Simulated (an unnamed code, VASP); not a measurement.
## Ru in VASP and in the unnamed code

File INCAR:

```
SYSTEM = Ru
ALGO     = Normal         ! electronic algorithm
EDIFF    = 1E-6           ! SCF threshold, eV
ENCUT    = 520            ! plane-wave cutoff, eV
GGA      = PS             ! functional
ISIF     = 2              ! what is computed and relaxed
ISMEAR   = -1             ! smearing method
ISPIN    = 2              ! spin polarisation
LASPH    = .True.         ! aspherical terms in the spheres
LCHARG   = .False.        ! write CHGCAR
LMAXMIX  = 4              ! l up to which the mixer works
LORBIT   = 11             ! projections on sites
LREAL    = .False.        ! projectors in reciprocal space
LWAVE    = .False.        ! write WAVECAR
MAGMOM   = 1 1            ! initial moments
NBANDS   = 25             ! bands
NELM     = 150            ! most SCF steps
PREC     = Accurate       ! precision mode
SIGMA    = 0.05           ! smearing width, eV
```

The input KPOINTS:

```
k-points
0
Gamma
  22 22 12
  0 0 0
```

File POSCAR:

```
Ru
1.0
    2.6197495706      0.0000000000      0.0000000000
   -1.3098747853      2.2687696797      0.0000000000
    0.0000000000      0.0000000000      4.1239341676
Ru
2
Direct
    0.3333333333      0.6666666667      0.2500000000
    0.6666666667      0.3333333333      0.7500000000
```

Input for the unnamed code:

```yaml
crystal:
  lattice:
    - [2.6197495706, 0.0, 0.0]
    - [-1.3098747853, 2.2687696797, 0.0]
    - [0.0, 0.0, 4.1239341676]
  atoms:
    - { symbol: Ru, position: [0.3333333333, 0.6666666667, 0.25], spin: 1.0 }
    - { symbol: Ru, position: [0.6666666667, 0.3333333333, 0.75], spin: 1.0 }
hamiltonian:
  xc: pbesol
  pseudopotentials:
    kind: paw
    paw:
      Ru: "pseudopotentials/Ru.paw"
basis:
  ecutwfc: 420
  fft_grid_basis: typed
kpoints:
  mp_grid: { grid: [22, 22, 12], shift: [0, 0, 0] }
magnetization:
  spin_polarized: true
scf:
  occupations: { method: fermi_dirac, width: 0.05 }
output:
  stress: true
```

Alike in both runs: task single point; functional PBEsol; k mesh 22 × 22 × 12; occupations fermi-dirac, width 0.05 eV; collinear spin.

|  | VASP | unnamed code |
| --- | --- | --- |
| version | VASP 6.6.1 | unnamed code |
| potentials or method | VASP PAW PBE potentials, release 64 (Ru_pv) | plane waves (420 eV) with PAW, scalar-relativistic |
| plane-wave cutoff (eV) | 520 | 420 |
| valence electrons in the cell | 28 | 32 |

```tsv
	VASP	unnamed code	unnamed code less VASP
net moment per atom (μB)	0.00	0.00	0.000
```

VASP's potentials were made for PBE, not for PBEsol, and the unnamed code warns of the same on its side. The functional is the same, so the differences come from potentials, cutoffs and numerics. VASP's potentials hold 28 valence electrons a cell and the unnamed code's 32, so a difference there can come from the potentials and not from the codes. The unnamed code's warnings: seeded moment not kept.
